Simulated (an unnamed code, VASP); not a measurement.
InSe: VASP beside the unnamed code

```
In Se
1.0
     4.04360    0.00000    0.00000
    -2.02180    3.50186    0.00000
     0.00000    0.00000   16.76153
In Se
4 4
Direct
  0.33333 0.66667 0.16651
  0.66667 0.33333 0.66651
  0.33333 0.66667 0.33349
  0.66667 0.33333 0.83349
  0.33333 0.66667 0.59024
  0.66667 0.33333 0.09024
  0.33333 0.66667 0.90976
  0.66667 0.33333 0.40976
```

Alike in both runs: task relaxation of cell and atoms; functional PBE; dispersion D3(BJ); k mesh 12 × 12 × 2; occupations gaussian, width 0.02 eV; no spin polarisation.

|  | VASP | unnamed code |
| --- | --- | --- |
| version | VASP 6.6.1 | unnamed code |
| potentials or method | VASP PAW PBE potentials, release 64 (In_d, Se) | scalar-relativistic, plane waves, PAW |
| plane-wave cutoff (eV) | 600 | 420 |
| valence electrons in the cell | 76 | 116 |

|  | VASP | unnamed code | unnamed code less VASP |
| --- | --- | --- | --- |
| gap on the k mesh at the Fermi level, each at its own relaxed structure (eV) | 0.36 | 0.37 | +0.006 |
| relaxed volume (Å³/atom) | 29.54 | 29.50 | -0.041 |
| relaxed length of the cell vector where the two differ most in proportion (Å) | 16.780 | 16.762 | -0.0181 |

VASP's potentials hold 76 valence electrons a cell and the unnamed code's 116, so a difference there can come from the potentials and not from the codes.

Time and hardware:

- unnamed code: 79 s of wall time on 4 threads of an AMD EPYC (Zen 3), started by `dft run input.yaml --threads 4 --pin off --max-ram 10240MiB --backend cpu --events-out ev --progress --plain --runs-dir out`.

Each run was timed once on a shared host, so it is rough. The unnamed code's time covers its whole relaxation, of 5 steps. The unnamed code was a development build.
